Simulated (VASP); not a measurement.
# Gd2O (P-3m1) in VASP: single point with PBE

Aim: the single point of Gd2O with PBE.

Everything below comes from runs of VASP 6.6.1. Logs are shortened: lines on timing, memory, paths and dates and some standing lists are left out, and cuts for length are marked.

### 1 The cell of the first run

The structure is trigonal, space group P-3m1 (No. 164). Conventional cell: a = 3.580 Å, b = 3.580 Å, c = 5.790 Å, α = 90.00°, β = 90.00°, γ = 120.00°. Within 3.3 Å of Gd (site symmetry 3m) lie 3 O at 2.49 Å. Within 3.3 Å of O (site symmetry -3m) lie 6 Gd at 2.49 Å.

### 2 Single point, PBE, collinear spin, ferromagnetic start

INCAR

```
ALGO = Normal ; EDIFF = 1E-7
ENCUT = 520 ; GGA = PE
ISIF = 2 ; ISMEAR = 0
ISPIN = 2 ; LASPH = True
LCHARG = False ; LMAXMIX = 6
LORBIT = 11 ; LREAL = False
LWAVE = False ; MAGMOM = 7.68 7.68 0
NBANDS = 32 ; NELM = 150
PREC = Accurate ; SIGMA = 0.1
```

KPOINTS

```
k-points
0
Gamma
  12 12 6
```

POSCAR

```
Gd2O
1.0
    3.5800374846      0.0000000000      0.0000000000
   -1.7900187423      3.1004034081      0.0000000000
    0.0000000000      0.0000000000      5.7901946270
Gd O
2 1
Direct
    0.6666666667      0.3333333333      0.7614145978
    0.3333333333      0.6666666667      0.2385854022
    0.0000000000      0.0000000000      0.0000000000
```

Potentials or basis: VASP PAW PBE potentials, release 64 (Gd, O).

Command:

```console
$ cat potpaw_PBE.64/Gd/POTCAR potpaw_PBE.64/O/POTCAR > POTCAR
$ mpirun -np 1 vasp_std > vasp.out
```

OUTCAR:

```text
EDIFF = 1E-7
   ENCUT = 520
   GGA = PE
   ISIF = 2
   ISMEAR = 0
   ISPIN = 2
   LASPH = True
   LORBIT = 11
   LREAL = False
   NELM = 150
   PREC = Accurate

 ion  position               nearest neighbor table
   1  0.667  0.333  0.761-   3 2.49   3 2.49   3 2.49   2 3.45   2 3.45   2 3.45
   2  0.333  0.667  0.239-   3 2.49   3 2.49   3 2.49   1 3.45   1 3.45   1 3.45
   3  0.000  0.000  0.000-   1 2.49   2 2.49   2 2.49   1 2.49   1 2.49   2 2.49

  LATTYP: Found a hexagonal cell.
 ALAT       =     3.5800374846
 C/A-ratio  =     1.6173558662

  Lattice vectors:

 A1 = (   3.5800374846,   0.0000000000,   0.0000000000)
 A2 = (  -1.7900187423,   3.1004034081,   0.0000000000)
 A3 = (   0.0000000000,   0.0000000000,   5.7901946270)

Analysis of symmetry for initial positions (statically):
=====================================================================
 Subroutine PRICEL returns:
 Original cell was already a primitive cell.

 Routine SETGRP: Setting up the symmetry group for a
 hexagonal supercell.

 Subroutine GETGRP returns: Found 12 space group operations
 (whereof 12 operations were pure point group operations)
 out of a pool of 24 trial point group operations.

The static configuration has the point symmetry D_3d.

Analysis of symmetry for dynamics (positions and initial velocities):
=====================================================================
 Subroutine PRICEL returns:
 Original cell was already a primitive cell.

 Routine SETGRP: Setting up the symmetry group for a
 hexagonal supercell.

 Subroutine GETGRP returns: Found 12 space group operations
 (whereof 12 operations were pure point group operations)
 out of a pool of 24 trial point group operations.

The dynamic configuration has the point symmetry D_3d.

Analysis of structural, dynamic, and magnetic symmetry:
=====================================================================
 Subroutine PRICEL returns:
 Original cell was already a primitive cell.

 Routine SETGRP: Setting up the symmetry group for a
 hexagonal supercell.

 Subroutine GETGRP returns: Found 12 space group operations
 (whereof 12 operations were pure point group operations)
 out of a pool of 24 trial point group operations.

The overall configuration has the point symmetry D_3d.

 Subroutine INISYM returns: Found 12 space group operations
 (whereof 12 operations are pure point group operations),
 and found     1 'primitive' translations

----------------------------------------------------------------------------------------

                                     Primitive cell

  volume of cell :      64.2686

  direct lattice vectors                    reciprocal lattice vectors
     3.580037485  0.000000000  0.000000000     0.279326684  0.161269336  0.000000000
    -1.790018742  3.100403408  0.000000000     0.000000000  0.322538673  0.000000000
     0.000000000  0.000000000  5.790194627     0.000000000  0.000000000  0.172705766

  length of vectors
     3.580037485  3.580037485  5.790194627     0.322538673  0.322538673  0.172705766

  position of ions in fractional coordinates (direct lattice)
     0.666666667  0.333333333  0.761414598
     0.333333333  0.666666667  0.238585402
     0.000000000  0.000000000  0.000000000

  ion indices of the primitive-cell ions
   primitive index   ion index
                 1           1
                 2           2
                 3           3

----------------------------------------------------------------------------------------

 KPOINTS: k-points

Automatic generation of k-mesh.
 Grid dimensions read from file:
 generate k-points for:   12   12    6

 Generating k-lattice:

  Cartesian coordinates                     Fractional coordinates (reciprocal lattice)
     0.023277224  0.013439111  0.000000000     0.083333333  0.000000000  0.000000000
     0.000000000  0.026878223  0.000000000     0.000000000  0.083333333  0.000000000
     0.000000000  0.000000000  0.028784294     0.000000000  0.000000000  0.166666667

  Length of vectors
     0.026878223  0.026878223  0.028784294

  Shift w.r.t. Gamma in fractional coordinates (k-lattice)
     0.000000000  0.000000000  0.000000000

 Subroutine IBZKPT returns following result:
 ===========================================

 Found    100 irreducible k-points:

 Following reciprocal coordinates:
            Coordinates               Weight
  0.000000  0.000000  0.000000      1.000000
  0.083333  0.000000  0.000000      6.000000
  0.166667  0.000000  0.000000      6.000000
  0.250000  0.000000  0.000000      6.000000
  0.333333  0.000000  0.000000      6.000000
  0.416667  0.000000  0.000000      6.000000
[... 16 lines left out ...]
  0.166667  0.000000  0.166667      6.000000
  0.000000  0.166667  0.166667      6.000000
 [... further k-points ...]
   k-points           NKPTS =    100   k-points in BZ     NKDIM =    100   number of bands    NBANDS=     32
   number of dos      NEDOS =    301   number of ions     NIONS =      3
   total plane-waves  NPLWV =  37632
   dimension x,y,z NGX =    28 NGY =   28 NGZ =   48
   dimension x,y,z NGXF=    56 NGYF=   56 NGZF=   96
   ions per type =               2   1
   NGX,Y,Z   is equivalent  to a cutoff of  13.00, 13.00, 13.78 a.u.
   NGXF,Y,Z  is equivalent  to a cutoff of  26.00, 26.00, 27.56 a.u.
 SYSTEM =  unknown system
   PREC   = accura    normal or accurate (medium, high low for compatibility)
   ISTART =      0    job   : 0-new  1-cont  2-samecut
   ICHARG =      2    charge: 1-file 2-atom 10-const
   ISPIN  =      2    spin polarized calculation?
   LNONCOLLINEAR =      F non collinear calculations
   LSORBIT =      F    spin-orbit coupling
   LASPH  =      T    aspherical Exc in radial PAW
   ENCUT  =  520.0 eV  38.22 Ry    6.18 a.u.   6.66  6.66 10.77*2*pi/ulx,y,z
   NELM   =    150;   NELMIN=  2; NELMDL= -5     # of ELM steps
   EDIFF  = 0.1E-06   stopping-criterion for ELM
   LREAL  =      F    real-space projection
   EDIFFG = 0.1E-05   stopping-criterion for IOM
   NSW    =      0    number of steps for IOM
   IBRION =     -1    ionic relax: 0-MD 1-quasi-New 2-CG
   NFREE  =      0    steps in history (QN), initial steepest desc. (CG)
   ISIF   =      2    stress and relaxation
   ISYM   =      2    0-nonsym 1-usesym 2-fastsym
   POTIM  = 0.5000    time-step for ionic-motion
   TEBEG  =    0.0;   TEEND  =   0.0 temperature during run
   PSTRESS=    0.0 pullay stress
   NELECT =      42.0000    total number of electrons
   NUPDOWN=      -1.0000    fix difference up-down
   EMIN   =  10.00;   EMAX   =-10.00  energy-range for DOS
   EFERMI =   0.00;   METHOD = LEGACY
   ISMEAR =     0;   SIGMA  =   0.10  broadening in eV -4-tet -1-fermi 0-gaus
   EFERMI_NEDOS =   21; number of points for ismear=-14 and -15
   IALGO  =     38    algorithm
   IMIX   =      4    mixing-type and parameters
     AMIX     =   0.40;   BMIX     =  1.00
     AMIX_MAG =   1.60;   BMIX_MAG =  1.00
  volume/ion in A,a.u.               =      21.42       144.57
  Fermi-wavevector in a.u.,A,eV,Ry     =   1.420665  2.684667 27.460481  2.018288
  Thomas-Fermi vector in A             =   2.541556
   LORBIT       =     11    0 simple, 1 ext, 2 COOP (PROOUT), +10 PAW based schemes
   GGA     = PE    functional components
   LHFCALC =     F    Hartree Fock is set to
   AEXX    =    0.0000 exact exchange contribution
   IVDW    =     0    specifies the selected vdW correction
   LEPSILON=     F    determine dielectric tensor
   LRPA    =     F    only Hartree local field effects (RPA)
 spin polarized calculation
 Gauss-broadening in eV      SIGMA  =   0.10
  energy-cutoff  :      520.00
  volume of cell :       64.27
 maximum number of plane-waves:      1762
 NGX is ok and might be reduce to    28
   NGX = 13   NGY = 13   NGZ = 21

 number of electron      42.0000005 magnetization      15.3709433

 Free energy of the ion-electron system (eV)
  ---------------------------------------------------
  ext. energy  EPLUGINS =         0.00000000
  ---------------------------------------------------
  free energy    TOTEN  =       -33.73736076 eV

  energy without entropy =      -33.71927565  energy(sigma->0) =      -33.72831821

 E-fermi :   4.1437     XC(G=0): -10.6893

 val. band max:        4.1402081927   @ k =   0.4167   0.0833   0.5000
 cond. band min:       4.1487551746   @ k =   0.0833   0.0000   0.1667
 fundamental gap:      0.0085469819
 Fermi energy:         4.1437488084

 spin component 1

 k-point     1 :       0.0000    0.0000    0.0000
  band No.  band energies     occupation
      1     -41.1527      1.00000
      2     -41.0662      1.00000
      3     -19.3512      1.00000
      4     -18.2993      1.00000
      5     -18.2993      1.00000
      6     -18.1976      1.00000
[... 24 lines left out ...]
     31       5.7321      0.00000
     32       6.5349      0.00000
[... 774 lines left out ...]
      2     -41.0634      1.00000
      3     -19.2453      1.00000
      4     -18.4698      1.00000
      5     -18.4114      1.00000
      6     -18.3476      1.00000
[... 24 lines left out ...]
     31       5.6923      0.00000
     32       6.5935      0.00000

 [... further k-points ...]

 spin component 2

 k-point     1 :       0.0000    0.0000    0.0000
  band No.  band energies     occupation
      1     -37.9354      1.00000
      2     -37.8259      1.00000
      3     -17.5568      1.00000
      4     -15.9183      1.00000
      5     -15.9183      1.00000
      6     -15.8048      1.00000
[... 24 lines left out ...]
     31       6.9598      0.00000
     32       7.8383      0.00000
[... 774 lines left out ...]
      2     -37.8223      1.00000
      3     -17.4648      1.00000
      4     -16.1463      1.00000
      5     -16.0704      1.00000
      6     -15.9809      1.00000
[... 24 lines left out ...]
     31       6.8813      0.00000
     32       7.8947      0.00000

 [... further k-points ...]
[... 5 lines left out ...]
  --------------------------------------------------------------------------------------
  -------------------------------------------------------------------------------------
  Total       -0.0086942     -0.0086942      0.0121646      0.0000000      0.0000000      0.0000000
  in kB       -0.2167405     -0.2167405      0.3032554      0.0000000      0.0000000      0.0000000
  external PRESSURE =      -0.0434085 kB  Pullay stress =       0.0000000 kB

 VOLUME and BASIS-vectors are now :
 -----------------------------------------------------------------------------
  energy-cutoff  :      520.00
  volume of cell :       64.27
      direct lattice vectors                 reciprocal lattice vectors
     3.580037485  0.000000000  0.000000000     0.279326684  0.161269336  0.000000000
    -1.790018742  3.100403408  0.000000000     0.000000000  0.322538673  0.000000000
     0.000000000  0.000000000  5.790194627     0.000000000  0.000000000  0.172705766

 POSITION                                       TOTAL-FORCE (eV/Angst)
 -----------------------------------------------------------------------------------
      1.79002      1.03347      4.40874        -0.000000      0.000000     -0.022299
     -0.00000      2.06694      1.38146        -0.000000      0.000000      0.022299
      0.00000      0.00000      0.00000         0.000000      0.000000      0.000000
 -----------------------------------------------------------------------------------
    total drift:                               -0.000000      0.000000      0.000000

  FREE ENERGIE OF THE ION-ELECTRON SYSTEM (eV)
  ---------------------------------------------------
  free  energy   TOTEN  =       -33.7373607619 eV

  energy  without entropy=      -33.7192756534  energy(sigma->0) =      -33.72831821

 total charge

# of ion       s       p       d       f       tot
--------------------------------------------------
    1        2.041   5.606   0.560   7.021  15.229
    2        2.041   5.606   0.560   7.021  15.229
    3        1.562   3.403   0.000   0.000   4.964
--------------------------------------------------
tot          5.644  14.615   1.121  14.042  35.421

 magnetization (x)

# of ion       s       p       d       f       tot
--------------------------------------------------
    1        0.006  -0.049   0.224   6.785   6.967
    2        0.006  -0.049   0.224   6.785   6.967
    3        0.001  -0.012   0.000   0.000  -0.011
--------------------------------------------------
tot          0.013  -0.111   0.449  13.571  13.922
```

Wall time 23 min (1 thread of Intel Xeon Platinum 8481C at 2.70GHz (Sapphire Rapids), shared host); peak memory 0.47 GiB.

What came out:

```
Free energy                                           : -33.7374 eV
Pressure                                              : 0.0 GPa
Largest force                                         : 0.022 eV/Å
Net moment                                            : 15.37 μB per cell
Site moments                                          : Gd +6.97; O -0.01 μB
Valence electrons inside the program's atomic spheres : Gd 15.23; O 4.96
```

Forces on the atoms (eV/Å):
```
Gd   0.000  0.000 -0.022
Gd   0.000  0.000  0.022
O    0.000  0.000  0.000
```

Caveat: spin-orbit coupling is left out, which moves the levels of the heavy elements; without U or exact exchange the f levels are misplaced, which can close gaps and shift moments and volumes. With open d or f shells a metallic result of PBE can be an artefact of self-interaction; +U or a hybrid may open a gap.
